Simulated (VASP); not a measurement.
# SiF (P-3m1) in VASP: notebook, part 2 of 2

VASP 6.6.1. Earlier steps stand in the parts before.

## 3. Relaxation of cell and atoms, PBE

This run uses another cell than the first one, of 20.55 Å³/atom.

The input, INCAR:

```
PREC = Accurate
ENCUT = 600
EDIFF = 1E-7
ISMEAR = 0
SIGMA = 0.02
LREAL = F
LASPH = T
NELM = 60
ALGO = Normal
ISIF = 3
LWAVE = F
LCHARG = F
GGA = PE
IBRION = 2
NSW = 100
EDIFFG = -0.01
```

The input, KPOINTS:

```
regular mesh
0
Gamma
  12 12 6
```

The input, POSCAR:

```
SiF
1.0
    3.9829839113      0.0000000000      0.0000000000
   -1.9914919557      3.4493652501      0.0000000000
    0.0000000000      0.0000000000      5.9816839869
Si F
2 2
Direct
    0.6666666667      0.3333333333      0.9421556743
    0.3333333333      0.6666666667      0.0578443257
    0.6666666667      0.3333333333      0.6702588247
    0.3333333333      0.6666666667      0.3297411753
```

Potentials or basis: VASP PAW PBE potentials, release 64 (Si, F).

Launch:

```bash
$ cat potpaw_PBE.64/Si/POTCAR potpaw_PBE.64/F/POTCAR > POTCAR
$ mpirun -np 1 vasp_std > vasp.out
```

OUTCAR:

```text
PREC = Accurate
   ENCUT = 600
   EDIFF = 1E-7
   ISMEAR = 0
   LREAL = F
   LASPH = T
   NELM = 60
   ISIF = 3
   GGA = PE
   IBRION = 2
   NSW = 100
   EDIFFG = -0.01

 ion  position               nearest neighbor table
   1  0.667  0.333  0.942-   3 1.63   2 2.40   2 2.40   2 2.40
   2  0.333  0.667  0.058-   4 1.63   1 2.40   1 2.40   1 2.40
   3  0.667  0.333  0.670-   1 1.63
   4  0.333  0.667  0.330-   2 1.63

  LATTYP: Found a hexagonal cell.
 ALAT       =     3.9829839113
 C/A-ratio  =     1.5018097286

  Lattice vectors:

 A1 = (   3.9829839113,   0.0000000000,   0.0000000000)
 A2 = (  -1.9914919557,   3.4493652501,   0.0000000000)
 A3 = (   0.0000000000,   0.0000000000,   5.9816839869)

Analysis of symmetry for initial positions (statically):
=====================================================================
 Subroutine PRICEL returns:
 Original cell was already a primitive cell.

 Routine SETGRP: Setting up the symmetry group for a
 hexagonal supercell.

 Subroutine GETGRP returns: Found 12 space group operations
 (whereof 12 operations were pure point group operations)
 out of a pool of 24 trial point group operations.

The static configuration has the point symmetry D_3d.

Analysis of symmetry for dynamics (positions and initial velocities):
[... 354 lines left out ...]
--------------------------------------- Ionic step       14  -------------------------------------------

 number of electron      21.9999991 magnetization

 Free energy of the ion-electron system (eV)
  ---------------------------------------------------
  ext. energy  EPLUGINS =         0.00000000
  ---------------------------------------------------
  free energy    TOTEN  =       -21.23059369 eV

  energy without entropy =      -21.23059369  energy(sigma->0) =      -21.23059369

 E-fermi :   1.3812     XC(G=0):  -7.6844

 val. band max:        1.2157372340   @ k =   0.0000   0.0000   0.5000
 cond. band min:       1.7582833702   @ k =   0.0000   0.0000   0.5000
 fundamental gap:      0.5425461361
 Fermi energy:         1.3812333936

 k-point     1 :       0.0000    0.0000    0.0000
  band No.  band energies     occupation
      1     -23.1670      2.00000
      2     -23.0577      2.00000
      3      -8.9909      2.00000
      4      -5.7509      2.00000
      5      -4.6903      2.00000
      6      -3.9215      2.00000
      7      -3.9215      2.00000
      8      -3.6203      2.00000
      9      -3.6203      2.00000
     10       1.2060      2.00000
     11       1.2060      2.00000
     12       2.1151      0.00000
     13       4.9432      0.00000
     14       4.9432      0.00000
[... 401 lines left out ...]
      2     -23.0643      2.00000
      3      -8.7412      2.00000
      4      -5.8941      2.00000
      5      -4.6218      2.00000
      6      -4.0686      2.00000
      7      -3.9615      2.00000
      8      -3.6440      2.00000
      9      -3.5973      2.00000
     10      -0.3128      2.00000
     11       0.8185      2.00000
     12       2.7022      0.00000
     13       4.4744      0.00000
     14       5.9448      0.00000
     15       6.3970      0.00000

 [... further k-points ...]
[... 5 lines left out ...]
  --------------------------------------------------------------------------------------
  -------------------------------------------------------------------------------------
  Total        0.0121439      0.0121439      0.0170069     -0.0000000     -0.0000000      0.0000000
  in kB        0.2373392      0.2373392      0.3323819     -0.0000000     -0.0000000      0.0000000
  external PRESSURE =       0.2690201 kB  Pullay stress =       0.0000000 kB
[... 19 lines left out ...]
  FREE ENERGIE OF THE ION-ELECTRON SYSTEM (eV)
  ---------------------------------------------------
  free  energy   TOTEN  =       -21.2305936924 eV

  energy  without entropy=      -21.2305936924  energy(sigma->0) =      -21.23059369

 reached required accuracy - stopping structural energy minimisation
```

CONTCAR:

```text
SiF
   1.00000000000000
     3.9664615161606243    0.0000000000002392    0.0000000000000000
    -1.9832307581298976    3.4350564361772009   -0.0000000000000000
     0.0000000000000000   -0.0000000000000000    6.0167505147306795
  Si              F
     2     2
Direct
     0.6666666667000030    0.3333333332999970    0.9422871128932369
     0.3333333332999970    0.6666666667000030    0.0577128871067631
     0.6666666667000030    0.3333333332999970    0.6707837259866960
     0.3333333332999970    0.6666666667000030    0.3292162740133038

  0.00000000E+00  0.00000000E+00  0.00000000E+00
  0.00000000E+00  0.00000000E+00  0.00000000E+00
  0.00000000E+00  0.00000000E+00  0.00000000E+00
  0.00000000E+00  0.00000000E+00  0.00000000E+00
```

It took 8.7 min on 1 thread of AMD EPYC 9R45 (Zen 5), shared host; peak memory 0.27 GiB.

Results:

```
Free energy                           : -21.2306 eV
Relaxed volume                        : 20.49 Å³/atom
Relaxed cell                          : a = 3.966 Å, b = 3.966 Å, c = 6.017 Å, α = 90.00°, β = 90.00°, γ = 120.00°
Space group after relaxing (to 0.1 Å) : P-3m1 (No. 164)
Energy gained by relaxing             : 0.6 meV/atom
Ionic steps                           : 14
Pressure after relaxing               : 0.0 GPa
Largest force after relaxing          : 0.008 eV/Å
Band gap on the k mesh                : 0.54 eV
```

Forces in eV/Å, atoms in the order of the input:
```
Si   0.000  0.000  0.001
Si   0.000  0.000 -0.001
F    0.000  0.000  0.008
F    0.000  0.000 -0.008
```

The path:
```
step  energy change (eV)  largest force (eV/Å)  pressure (GPa)  volume (Å³)
   1              0.0000                0.2170            0.20        82.18
   2              0.0189                0.7572           -1.57        82.48
   3             -0.0018                0.0222           -0.23        82.25
   4             -0.0018                0.0178           -0.23        82.25
   5             -0.0022                0.0218           -0.06        81.97
   6             -0.0023                0.0255            0.04        81.79
   7             -0.0023                0.0259            0.05        81.78
   8             -0.0024                0.0040            0.03        81.80
   9             -0.0024                0.0107            0.02        81.82
  10             -0.0024                0.0326           -0.04        81.86
  11             -0.0024                0.0170           -0.01        81.84
  12             -0.0024                0.0162            0.00        81.85
  13             -0.0025                0.0133            0.01        81.89
  14             -0.0025                0.0076            0.03        81.98
```

Final structure:
```
Si F
1.0
     3.96646    0.00000    0.00000
    -1.98323    3.43506    0.00000
     0.00000    0.00000    6.01675
Si F
2 2
Direct
  0.66667 0.33333 0.94229
  0.33333 0.66667 0.05771
  0.66667 0.33333 0.67078
  0.33333 0.66667 0.32922
```

Levels at points of the mesh, in eV from the valence-band top:
```
           k point  band 7  band 8  band 9  band 10  band 11  band 12  band 13  band 14  band 15
(0.00, 0.00, 0.00)   -5.14   -4.84   -4.84    -0.01    -0.01     0.90     3.73     3.73     3.95
(0.50, 0.00, 0.00)   -5.38   -4.84   -4.42    -3.79    -1.13     1.72     4.08     4.76     8.19
(0.00, 0.00, 0.50)   -4.99   -4.99   -4.99     0.00     0.00     0.54     3.56     3.70     3.70
(0.50, 0.00, 0.50)   -5.16   -5.09   -4.78    -3.92    -1.08     1.72     3.80     4.66     8.20
```

A k mesh can miss the band edges.
